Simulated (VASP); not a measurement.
## CsH (rocksalt type): single point with PBEsol

CsH (rocksalt type):

```
Cs H
1.0
    -3.12515    3.12515    0.00000
     0.00000    0.00000    6.25031
     3.12515    3.12515    0.00000
Cs H
2 2
Direct
  0.00000 0.00000 0.00000
  0.50000 0.50000 0.50000
  0.50000 0.00000 0.50000
  0.00000 0.50000 0.00000
```

```yaml
Program: VASP 6.6.1
Task: single point
Functional: PBEsol
Potentials_or_basis: VASP PAW PBE potentials, release 64 (Cs_sv, H)
Cutoff: 520 eV
k_mesh: 7 × 5 × 7
Occupations: fermi-dirac, width 0.02 eV
Spin: no spin polarisation
```

| Item | Value |
| --- | --- |
| Pressure | 0.0 GPa |
| Band gap on the k mesh | 2.30 eV |

Levels at points of the mesh, in eV from the valence-band top:
```csv
k point,band 7,band 8,band 9,band 10,band 11,band 12,band 13,band 14
"(0.00, 0.00, 0.00)",-7.76,-7.76,-1.82,-1.27,3.01,5.21,5.21,5.21
```

Wall time 52 s on 1 thread of Intel(R) Xeon(R) Platinum 8275CL CPU @ 3.00GHz (Skylake/Cascade Lake), on a shared host, peak memory 0.26 GiB.

Caveat: the PAW data sets were made with another functional, which shifts forces and pressure a little; spin-orbit coupling is left out, which moves the levels of the heavy elements; an odd mesh through Γ misses points on the zone boundary, where band edges can lie.
